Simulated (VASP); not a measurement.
A run of VASP 6.6.1:

Contents of INCAR:

```
PREC     = Accurate       # precision mode
ENCUT    = 600            # plane-wave cutoff, eV
EDIFF    = 1E-6           # SCF threshold, eV
ISMEAR   = 0              # smearing method
SIGMA    = 0.2            # smearing width, eV
LREAL    = False          # projectors in reciprocal space
LASPH    = True           # aspherical terms in the spheres
NELM     = 120            # most SCF steps
ALGO     = Normal         # electronic algorithm
ISIF     = 2              # what is computed and relaxed
LWAVE    = False          # write WAVECAR
LCHARG   = False          # write CHGCAR
GGA      = PE             # functional
NBANDS   = 24             # bands
GGA_COMPAT= False
```

KPOINTS

```
Automatic mesh
0
Gamma
  4 4 4
```

Contents of POSCAR:

```
Be3Se4
1.0
    0.0000000000      4.4915457049      4.4915457049
    4.4915457049      0.0000000000      4.4915457049
    4.4915457049      4.4915457049      0.0000000000
Be Se
3 4
Direct
    0.5000000000      0.5000000000      0.5000000000
    0.2500000000      0.2500000000      0.2500000000
    0.0000000000      0.0000000000      0.0000000000
    0.8630933208      0.8630933208      0.8630933208
    0.8630933208      0.8630933208      0.4107200375
    0.8630933208      0.4107200375      0.8630933208
    0.4107200375      0.8630933208      0.8630933208
```

Potentials or basis: VASP PAW PBE potentials, release 64 (Be, Se).

Launch:

```console
$ cat potpaw_PBE.64/Be/POTCAR potpaw_PBE.64/Se/POTCAR > POTCAR
$ mpirun -np 1 vasp_std > vasp.out
```

Hardware: 1 thread of Intel Xeon 8481C, with other jobs on the host.

Q: How long does it take, and how much memory?

A: Run time: 100 s on 1 thread of Intel Xeon 8481C, on a shared host, peak memory 0.39 GiB. Counts: scf iterations 16, k points 8.
